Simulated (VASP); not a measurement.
Write the native input for VASP 6.6.1 that does the following.

```
Task                   : relaxation of cell and atoms
Functional             : PBE
Potentials or basis    : VASP PAW PBE potentials, release 64 (Ga_d, H)
Cutoff                 : 500 eV
k mesh                 : 5 × 5 × 5
Occupations            : gaussian, width 0.15 eV
Spin                   : no spin polarisation
Dipole correction      : no
Further INCAR settings : ALGO = Normal; EDIFF = 1e-07; IBRION = 2; EDIFFG = -0.08; NSW = 36; ISIF = 3
```

The structure of GaH lies in POSCAR:

```
GaH
1.0
    2.9529743200      0.0000000000      0.0000000000
    0.0000000000      2.9529743200      0.0000000000
    0.0000000000      0.0000000000      2.9529743200
Ga H
1 1
Direct
    0.0000000000      0.0000000000      0.0000000000
    0.5000000000      0.5000000000      0.5000000000
```

The cell was generated, and may not be a known phase.

The input as run:

INCAR

```
SYSTEM = GaH
PREC = Accurate
ENCUT = 500
EDIFF = 1E-7
ISMEAR = 0
SIGMA = 0.15
LREAL = .FALSE.
LASPH = .TRUE.
NELM = 120
ALGO = Normal
ISIF = 3
LWAVE = .FALSE.
LCHARG = .FALSE.
GGA = PE
IBRION = 2
NSW = 36
EDIFFG = -0.08
GGA_COMPAT = .FALSE.
NELMIN = 4
```

KPOINTS

```
Automatic mesh
0
G
  5 5 5
  0 0 0
```

Potentials or basis: VASP PAW PBE potentials, release 64 (Ga_d, H).

The run is started by

```console
$ cat potpaw_PBE.64/Ga_d/POTCAR potpaw_PBE.64/H/POTCAR > POTCAR
$ mpirun -np 1 vasp_std > vasp.out
```

It gave:

- Relaxed volume: 11.14 Å³/atom
- Relaxed cell: a = 2.814 Å, b = 2.814 Å, c = 2.814 Å, α = 90.00°, β = 90.00°, γ = 90.00°
- Space group after relaxing (to 0.1 Å): Pm-3m (No. 221)
- Energy gained by relaxing: 38.3 meV/atom
- Ionic steps: 4
- Pressure after relaxing: -1.0 GPa
- Band gap on the k mesh: zero (bands 7 and 8 overlap by 4.47 eV)

Caveat: the k points lie up to 0.45 Å⁻¹ apart in the final cell, too coarse for converged energies and pressures of a metal.

Wall time 22 s on 1 thread of Intel Xeon 8259CL, with other jobs on the host, peak memory 0.14 GiB.
